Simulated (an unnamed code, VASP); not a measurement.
**Ta2N: VASP beside the unnamed code**

```
CELL_PARAMETERS angstrom
5.19453 0.00000 0.00000
-2.59726 4.49859 0.00000
0.00000 0.00000 4.94830
ATOMIC_POSITIONS crystal
Ta 0.63107 0.63107 0.75260
Ta 0.00000 0.36893 0.75260
Ta 0.36893 0.00000 0.75260
Ta 0.36893 0.36893 0.24740
Ta 0.00000 0.63107 0.24740
Ta 0.63107 0.00000 0.24740
N 0.66667 0.33333 0.50000
N 0.33333 0.66667 0.50000
N 0.00000 0.00000 0.00000
```

Alike in both runs: task single point; functional LDA; k mesh 9 × 9 × 8; occupations gaussian, width 0.15 eV; no spin polarisation.

```csv
,VASP,unnamed code
version,VASP 6.6.1,unnamed code
potentials or method,"VASP PAW LDA potentials, release 64 (Ta_sv_GW, N)","scalar-relativistic, plane waves, PAW"
plane-wave cutoff (eV),700,520
valence electrons in the cell,93,93
```

The unnamed code gave:

```
gap on the k mesh at the Fermi level (eV)                     : none
pressure (GPa)                                                : 9.5
traceless stress, the component that is largest in VASP (GPa) : -3.65
rms of the force components (eV/Å)                            : 2.369
```

Problem. Estimate VASP's values.

Solution. gap on the k mesh at the Fermi level (eV): none; pressure (GPa): 10.4; traceless stress, the component that is largest in VASP (GPa): -3.59; rms of the force components (eV/Å): 2.387.

The unnamed code warns that its potentials were made for another functional, while VASP's fit it. LDA's correlation is that of Perdew and Zunger in VASP and of Perdew and Wang (1992) in the unnamed code. Atom by atom the forces differ by 0.023 eV/Å (rms over components). A gap of «none» marks a metal or a gap that the smearing closes.

Spin-orbit coupling is off throughout.

Time and hardware:

|  | VASP | unnamed code |
| --- | --- | --- |
| wall time | not given | 8.1 s |
| run on | 1 core | 4 threads |
| processor | Intel Xeon Platinum 8488C (Sapphire Rapids) | AMD EPYC 7R43 (Zen 3) |
| launch command | `mpirun -np 1 vasp_std > vasp.out` | `dft run input.yaml --threads 4 --pin off --max-ram 8192MiB --backend cpu --events-out ev --progress --plain --runs-dir out` |

Each run was timed once on a shared host, so it is rough. A time includes anything else that the run computed. The unnamed code was a development build. These times show the scale of the cost.
